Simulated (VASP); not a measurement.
Input of a VASP 6.6.1 run:

Contents of INCAR:

```
SYSTEM = MgCd2Se3
PREC = Accurate
ENCUT = 600
EDIFF = 1E-6
ISMEAR = 0
SIGMA = 0.02
LREAL = .FALSE.
LASPH = .TRUE.
NELM = 60
ALGO = Normal
ISIF = 3
LWAVE = .FALSE.
LCHARG = .FALSE.
GGA = PE
IBRION = 2
NSW = 100
EDIFFG = -0.01
```

The input KPOINTS:

```
Automatic mesh
0
G
  6 6 2
  0 0 0
```

File POSCAR:

```
MgCd2Se3
1.0
    4.3457266591      0.0000000000      0.0000000000
   -2.1728633295      3.7635096847      0.0000000000
    0.0000000000      0.0000000000     21.1768804252
Mg Cd Se
2 4 6
Direct
    0.6666666667      0.3333333333      0.3320643322
    0.3333333333      0.6666666667      0.8320643322
    0.6666666667      0.3333333333      0.9985272221
    0.6666666667      0.3333333333      0.6685892559
    0.3333333333      0.6666666667      0.1685892559
    0.3333333333      0.6666666667      0.4985272221
    0.6666666667      0.3333333333      0.1252681541
    0.6666666667      0.3333333333      0.4550976755
    0.6666666667      0.3333333333      0.7954533602
    0.3333333333      0.6666666667      0.2954533602
    0.3333333333      0.6666666667      0.6252681541
    0.3333333333      0.6666666667      0.9550976755
```

Potentials or basis: VASP PAW PBE potentials, release 64 (Mg, Cd, Se).

Run with:

```bash
$ cat potpaw_PBE.64/Mg/POTCAR potpaw_PBE.64/Cd/POTCAR potpaw_PBE.64/Se/POTCAR > POTCAR
$ mpirun -np 1 vasp_std > vasp.out
```

**Question.** Predict the band gap on the k mesh.

**Answer.** 1.00 eV.

**Question.** Estimate the relaxed volume.

**Answer.** 28.89 Å³/atom.

**Question.** Predict the relaxed cell.

**Answer.** a = 4.346 Å, b = 4.346 Å, c = 21.192 Å, α = 90.00°, β = 90.00°, γ = 120.00°.

**Question.** Estimate the space group after relaxing (to 0.1 Å).

**Answer.** P6_3mc (No. 186).

Forces on the atoms (eV/Å):
```
Mg   0.000  0.000 -0.002
Mg   0.000  0.000 -0.002
Cd   0.000  0.000 -0.008
Cd   0.000  0.000  0.006
Cd   0.000  0.000  0.006
Cd   0.000  0.000 -0.008
Se   0.000  0.000  0.005
Se   0.000  0.000  0.003
Se   0.000  0.000 -0.004
Se   0.000  0.000 -0.004
Se   0.000  0.000  0.005
Se   0.000  0.000  0.003
```

Run time: the PBE cell relaxation behind this (12 atoms in its input) took 28 min on one MPI rank of virtual AMD Turin. The host was shared with other jobs, which can slow a run.
